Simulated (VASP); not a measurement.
Crystal: AlCo3.

```
Al Co
1.0
     3.57495    0.00000    0.00000
     0.00000    3.57495    0.00000
     0.00000    0.00000    3.57495
Al Co
1 3
Direct
  0.00000 0.00000 0.00000
  0.50000 0.50000 0.00000
  0.50000 0.00000 0.50000
  0.00000 0.50000 0.50000
```

- Program: VASP 6.6.1
- Task: relaxation of cell and atoms
- Functional: r2SCAN
- Potentials or basis: VASP PAW PBE potentials, release 64 (Al, Co)
- Cutoff: 600 eV
- k mesh: 12 × 12 × 12
- Occupations: gaussian, width 0.1 eV
- Spin: no spin polarisation

At the start: pressure -13.2 GPa; volume 11.42 Å³/atom.

Problem. How do energy, volume and symmetry change on relaxing?

Solution. Over 4 steps the energy falls by 32.4 meV/atom and the volume is 10.68 Å³/atom (-6.5 %); space group Pm-3m (No. 221, to 0.1 Å) before and after.

Step by step:
| step | energy change (eV) | largest force (eV/Å) | pressure (GPa) | volume (Å³) |
| --- | --- | --- | --- | --- |
| 1 | 0.0000 | 0.0000 | -13.21 | 45.69 |
| 2 | 0.0422 | 0.0000 | 19.69 | 39.74 |
| 3 | -0.1295 | 0.0000 | -0.26 | 42.77 |
| 4 | -0.1296 | 0.0000 | 0.11 | 42.72 |

Final structure:
```yaml
crystal:
  lattice:
    - [3.49565, 0.00000, 0.00000]
    - [0.00000, 3.49565, 0.00000]
    - [0.00000, 0.00000, 3.49565]
  atoms:
    - { symbol: Al, position: [0.00000, 0.00000, 0.00000] }
    - { symbol: Co, position: [0.50000, 0.50000, 0.00000] }
    - { symbol: Co, position: [0.50000, 0.00000, 0.50000] }
    - { symbol: Co, position: [0.00000, 0.50000, 0.50000] }
```

Caveat: the PAW data sets were made with another functional, which shifts forces and pressure a little; the run has no spin polarisation.

Cost: the r2SCAN cell relaxation behind this (4 atoms in its input) needed 7.3 min of wall time on one MPI rank of Intel Xeon 6975P-C (Granite Rapids). Command: `mpirun -np 1 vasp_std > vasp.out`. The host was shared with other jobs, which can slow a run.
